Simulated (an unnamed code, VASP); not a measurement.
Zr: VASP beside the unnamed code

File INCAR:

```
PREC = Accurate
ENCUT = 500
EDIFF = 1E-7
ISMEAR = 0
SIGMA = 0.1
LREAL = F
LASPH = T
NELM = 120
ALGO = Normal
ISIF = 3
LWAVE = F
LCHARG = F
GGA = PE
IBRION = 2
NSW = 100
EDIFFG = -0.01
GGA_COMPAT = F
NELMIN = 4
```

KPOINTS

```
regular mesh
0
Gamma
  12 12 10
```

POSCAR

```
Zr
1.0
    4.9981699931      0.0000000000      0.0000000000
   -2.4990849966      4.3285421865      0.0000000000
    0.0000000000      0.0000000000      4.9986843948
Zr
4
Direct
    0.0000000000      0.0000000000      0.2500000000
    0.0000000000      0.0000000000      0.7500000000
    0.3333333333      0.6666666667      0.7500000000
    0.6666666667      0.3333333333      0.2500000000
```

Input for the unnamed code:

```yaml
crystal:
  lattice:
    - [4.9981699931, 0.0, 0.0]
    - [-2.4990849966, 4.3285421865, 0.0]
    - [0.0, 0.0, 4.9986843948]
  atoms:
    - { symbol: Zr, position: [0.0, 0.0, 0.25] }
    - { symbol: Zr, position: [0.0, 0.0, 0.75] }
    - { symbol: Zr, position: [0.3333333333, 0.6666666667, 0.75] }
    - { symbol: Zr, position: [0.6666666667, 0.3333333333, 0.25] }
basis:
  ecutwfc: 420
kpoints:
  mp_grid: { grid: [12, 12, 10] }
hamiltonian:
  xc: pbe
scf:
  occupations: { method: gaussian, width: 0.1 }
output:
  forces: true
  stress: true
  eigenvalues: true
relax:
  adjacent_minimum: "off"
  f_tol: 0.01
  max_steps: 80
  cell: { stress_tol: 0.05 }
```

Alike in both runs: task relaxation of cell and atoms; functional PBE; k mesh 12 × 12 × 10; occupations gaussian, width 0.1 eV; no spin polarisation.

|  | VASP | unnamed code |
| --- | --- | --- |
| version | VASP 6.6.1 | unnamed code |
| potentials or method | VASP PAW PBE potentials, release 64 (Zr_sv) | scalar-relativistic, plane waves, PAW |
| plane-wave cutoff (eV) | 500 | 420 |
| valence electrons in the cell | 48 | 48 |

```tsv
	VASP	unnamed code	unnamed code less VASP
gap on the k mesh at the Fermi level, each at its own relaxed structure (eV)	none	none	-
relaxed volume (Å³/atom)	26.62	26.55	-0.068
relaxed length of the cell vector where the two differ most in proportion (Å)	4.899	4.891	-0.0084
```

A gap of «none» marks a metal or a gap that the smearing closes.
